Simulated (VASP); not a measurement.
Here is a VASP 6.6.1 calculation.

Contents of INCAR:

```
SYSTEM = AlCo
PREC = Accurate
ENCUT = 520
EDIFF = 1E-6
ISMEAR = 0
SIGMA = 0.15
LREAL = .False.
LASPH = .True.
NELM = 80
ALGO = Fast
ISIF = 2
LWAVE = .False.
LCHARG = .False.
GGA = PE
NBANDS = 20
```

File KPOINTS:

```
regular mesh
0
Gamma
  22 16 16
  0 0 0
```

POSCAR

```
AlCo
1.0
   -2.8519023960      0.0000000000      0.0000000000
    0.0000000000      2.8519023960      2.8519023960
    0.0000000000      2.8519023960     -2.8519023960
Al Co
2 2
Direct
    0.0000000000      0.0387414924     -0.0387414924
    0.0000000000      0.4612585076      0.5387414924
    0.5000000000      0.5460219116      0.0460219116
    0.5000000000     -0.0460219116      0.4539780884
```

Potentials or basis: VASP PAW PBE potentials, release 64 (Al, Co).

Launch:

```sh
$ cat potpaw_PBE.64/Al/POTCAR potpaw_PBE.64/Co/POTCAR > POTCAR
$ mpirun -np 1 vasp_std > vasp.out
```

(1) What does it give for the band gap on the k mesh?

(2) What does it give for the largest force?

(3) Estimate the pressure.

## Answers

(1) zero (bands 12 and 13 overlap by 0.90 eV).

(2) 2.083 eV/Å.

(3) 5.9 GPa.

Caveat: the cell differs from its parent crystal (atoms displaced along a vibrational mode); the stress differs along the axes, from -4 to 15 GPa; the run has no spin polarisation; forces of over 1 eV/Å act on the atoms, so gaps and moduli don't describe the material at rest.

Run time: the PBE single point behind this (4 atoms in its input) took 8.6 min (wall time) on one MPI rank of virtual AMD Turin. The host was shared with other jobs, which can slow a run.
